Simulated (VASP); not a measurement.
A run of VASP 6.6.1 is set up as follows.

INCAR

```
PREC = Accurate
ENCUT = 550
EDIFF = 1E-6
ISMEAR = 0
SIGMA = 0.1
LREAL = F
LASPH = T
NELM = 120
ALGO = Normal
ISIF = 2
LWAVE = F
LCHARG = F
GGA = PE
NBANDS = 29
GGA_COMPAT = F
KPAR = 8
```

Contents of KPOINTS:

```
regular mesh
0
Gamma
  12 12 12
```

POSCAR

```
Zn2S3
1.0
    1.8209813839      1.0513440922      7.5328826500
   -1.8209813839      1.0513440922      7.5328826500
    0.0000000000     -2.1026881844      7.5328826500
Zn S
2 3
Direct
    0.4022787014      0.4022787014      0.4022787014
    0.5977212986      0.5977212986      0.5977212986
    0.0000000000      0.0000000000      0.0000000000
    0.2121512184      0.2121512184      0.2121512184
    0.7878487816      0.7878487816      0.7878487816
```

Potentials or basis: VASP PAW PBE potentials, release 64 (Zn, S).

Launch:

```console
$ cat potpaw_PBE.64/Zn/POTCAR potpaw_PBE.64/S/POTCAR > POTCAR
$ mpirun -np 8 vasp_std > vasp.out
```

What does it give for the band gap on the k mesh?

Zero (bands 21 and 22 overlap by 0.78 eV).

Estimate the pressure.

0.1 GPa.

Estimate the largest force.

0.015 eV/Å.

Forces on the atoms (eV/Å):
```
Zn   0.000  0.000 -0.007
Zn   0.000  0.000  0.007
S    0.000  0.000  0.000
S    0.000  0.000 -0.015
S    0.000  0.000  0.015
```

Caveat: semilocal functionals underestimate gaps, and a narrow one can read as zero.

Time and hardware: the PBE single point behind this (5 atoms in its input) needed 4.3 min of wall time on 8 MPI ranks of Intel Xeon Platinum 8375C (Ice Lake). The host was shared with other jobs, which can slow a run.
